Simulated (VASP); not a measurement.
Set up this calculation in VASP 6.6.1, as the native input.

```yaml
Task: single point
Functional: PBEsol
Dispersion: D3(BJ)
Potentials_or_basis: VASP PAW PBE potentials, release 64 (P)
Cutoff: 500 eV
k_mesh: 24 × 24 × 24
Occupations: gaussian, width 0.1 eV
Spin: no spin polarisation
Dipole_correction: no
Further_INCAR_settings: ALGO = Normal; EDIFF = 1e-06; NBANDS = 8
```

The structure of P lies in POSCAR:

```
P
1.0
   -1.2366331793      1.2366331793      1.2366331793
    1.2366331793     -1.2366331793      1.2366331793
    1.2366331793      1.2366331793     -1.2366331793
P
1
Direct
    0.0000000000      0.0000000000      0.0000000000
```

This isn't the form of P at room conditions, which is orthorhombic.

The input as run:

INCAR

```
SYSTEM = P
ALGO = Normal ; EDIFF = 1E-6
ENCUT = 500 ; GGA = PS
GGA_COMPAT = .False. ; ISIF = 2
ISMEAR = 0 ; IVDW = 12
LASPH = .True. ; LCHARG = .False.
LREAL = .False. ; LWAVE = .False.
NBANDS = 8 ; NELM = 120
PREC = Accurate ; SIGMA = 0.1
```

KPOINTS

```
k-points
0
Gamma
  24 24 24
  0 0 0
```

Potentials or basis: VASP PAW PBE potentials, release 64 (P).

Run with:

```bash
$ cat potpaw_PBE.64/P/POTCAR > POTCAR
$ mpirun -np 1 vasp_std > vasp.out
```

Results of the run:

```
Pressure                   : 199.2 GPa
Band gap on the k mesh     : zero (an odd number of electrons rules out a gap without spin polarisation)
Dispersion energy per atom : -0.759 eV
```

Caveat: the cell stands under pressure; the PAW data sets were made with another functional, which shifts forces and pressure a little; an odd number of electrons without spin polarisation forces a metal; a magnetic or distorted state may lie lower.

It took 6.2 s on 1 thread of Intel(R) Xeon(R) Platinum 8375C CPU @ 2.90GHz (Ice Lake), with other jobs on the host, peak memory 0.13 GiB.
